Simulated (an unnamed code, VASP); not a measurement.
**AsP in VASP and in the unnamed code**

File INCAR:

```
PREC = Accurate ; ENCUT = 400
EDIFF = 1E-6 ; ISMEAR = 0
SIGMA = 0.02 ; LREAL = False
LASPH = True ; NELM = 120
ALGO = Normal ; ISIF = 2
LWAVE = False ; LCHARG = False
LDIPOL = True ; IDIPOL = 3
DIPOL = 0.5 0.5 0.500 ; GGA = PE
IVDW = 12 ; NBANDS = 12
GGA_COMPAT = False ; NELMDL = -8
```

File KPOINTS:

```
regular mesh
0
Gamma
  9 9 1
```

File POSCAR:

```
AsP
1.0
    3.1690000000      0.0000000000      0.0000000000
   -1.5845000000      2.7444345046      0.0000000000
    0.0000000000      0.0000000000     28.0000000000
P As
1 1
Direct
    0.3333333333      0.6666666667      0.5354642857
    0.6666666667      0.3333333333      0.4645357143
```

Input for the unnamed code:

```yaml
crystal:
  lattice:
    - [3.169, 0.0, 0.0]
    - [-1.5845, 2.7444345046, 0.0]
    - [0.0, 0.0, 28.0]
  atoms:
    - { symbol: P, position: [0.3333333333, 0.6666666667, 0.5354642857] }
    - { symbol: As, position: [0.6666666667, 0.3333333333, 0.4645357143] }
  periodic: [true, true, false]
basis:
  ecutwfc: 420
kpoints:
  mp_grid: { grid: [9, 9, 1] }
hamiltonian:
  xc: pbe
  dispersion: d3bj
scf:
  occupations: { method: gaussian, width: 0.02 }
output:
  forces: true
  stress: true
  eigenvalues: true
```

Alike in both runs: task single point; functional PBE; dispersion D3(BJ); k mesh 9 × 9 × 1; occupations gaussian, width 0.02 eV; no spin polarisation.

|  | VASP | unnamed code |
| --- | --- | --- |
| version | VASP 6.6.1 | unnamed code |
| potentials or method | VASP PAW PBE potentials, release 64 (P, As), cutoff 400 eV | scalar-relativistic, plane waves, PAW |
| valence electrons in the cell | 10 | 20 |

```tsv
	VASP	unnamed code	unnamed code less VASP
gap on the k mesh at the Fermi level (eV)	none	none	-
rms of the force components (eV/Å)	0.931	0.930	-0.0016
```

Atom by atom the forces differ by 0.002 eV/Å (rms over components). A gap of «none» marks a metal or a gap that the smearing closes. VASP's potentials hold 10 valence electrons a cell and the unnamed code's 20, so a difference there can come from the potentials and not from the codes.

Cost of the runs:

- unnamed code: 3.1 s of wall time on 1 thread of an Intel Xeon Platinum 8559C (Emerald Rapids), started by `dft run input.yaml --threads 1 --pin off --max-ram 3072MiB --backend cpu --events-out ev --progress --plain --runs-dir out`.

Each run was timed once on a host shared with other jobs, which can slow it. A run may also have computed things that aren't shown. The unnamed code was a development build.
